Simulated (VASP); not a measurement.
Input of a VASP 6.6.1 run:

The input INCAR:

```
SYSTEM = Ge
ALGO     = Normal         ! electronic algorithm
EDIFF    = 1E-7           ! SCF threshold, eV
ENCUT    = 520            ! plane-wave cutoff, eV
GGA      = PE             ! functional
ISIF     = 2              ! what is computed and relaxed
ISMEAR   = -1             ! smearing method
LASPH    = .True.         ! aspherical terms in the spheres
LCHARG   = .False.        ! write CHGCAR
LREAL    = .False.        ! projectors in reciprocal space
LWAVE    = .False.        ! write WAVECAR
NBANDS   = 13             ! bands
NELM     = 80             ! most SCF steps
PREC     = Accurate       ! precision mode
SIGMA    = 0.05           ! smearing width, eV
```

File KPOINTS:

```
k-points
0
Gamma
  13 13 13
  0 0 0
```

POSCAR

```
Ge
1.0
    2.7300352094      0.0000000000      0.0000000000
    0.0000000000      2.7300352094      0.0000000000
    0.0000000000      0.0000000000      2.7300352094
Ge
1
Direct
    0.0000000000      0.0000000000      0.0000000000
```

Potentials or basis: VASP PAW PBE potentials, release 64 (Ge_d).

The run is started by

```console
$ cat potpaw_PBE.64/Ge_d/POTCAR > POTCAR
$ mpirun -np 1 vasp_std > vasp.out
```

(1) Estimate the band gap on the k mesh.

(2) What does it give for the pressure?

Results:

(1) zero (band 7 reaches 12.17 eV, above the bottom of band 8 at 3.49 eV).

(2) -1.3 GPa.

Timing: the PBE single point behind this took 27 s (wall time) on one MPI rank of Intel Xeon 6975P-C. The host was shared with other jobs, which can slow a run.
